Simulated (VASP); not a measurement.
Write the native input for VASP 6.6.1 that does the following.

```
Task                   : single point
Functional             : PBE
Potentials or basis    : VASP PAW PBE potentials, release 64 (B, As)
Cutoff                 : 500 eV
k mesh                 : 10 × 10 × 10
Occupations            : fermi-dirac, width 0.02 eV
Spin                   : no spin polarisation
Dipole correction      : no
Further INCAR settings : ALGO = Normal; EDIFF = 1e-06; NBANDS = 11
```

The structure of BAs lies in POSCAR:

```
BAs
1.0
    0.0312616785      2.3846202145      2.3846202145
    2.3846202145      0.0312616785      2.3846202145
    2.3846202145      2.3846202145      0.0312616785
B As
1 1
Direct
    0.0005681580      0.0005681580      0.0005681580
    0.2494318420      0.2494318420      0.2494318420
```

This cell differs from its parent crystal: epitaxial 111 strain -1.6%.

The input as run:

INCAR

```
ALGO = Normal
EDIFF = 1E-6
ENCUT = 500
GGA = PE
GGA_COMPAT = False
ISIF = 2
ISMEAR = -1
LASPH = True
LCHARG = False
LREAL = False
LWAVE = False
NBANDS = 11
NELM = 120
PREC = Accurate
SIGMA = 0.02
```

KPOINTS

```
k-points
0
Gamma
  10 10 10
```

Potentials or basis: VASP PAW PBE potentials, release 64 (B, As).

Launch:

```bash
$ cat potpaw_PBE.64/B/POTCAR potpaw_PBE.64/As/POTCAR > POTCAR
$ mpirun -np 1 vasp_std > vasp.out
```

Results of the run:

```json
{
  "Pressure": "7.3 GPa",
  "Largest force": "0.024 eV/Å",
  "Band gap on the k mesh": "1.08 eV (least direct gap 3.00 eV)"
}
```

Caveat: the cell differs from its parent crystal (epitaxial 111 strain -1.6%); the cell stands under pressure.

Wall time 24 s on 1 thread of Intel(R) Xeon(R) Platinum 8488C (Sapphire Rapids), on a shared host, peak memory 0.18 GiB.
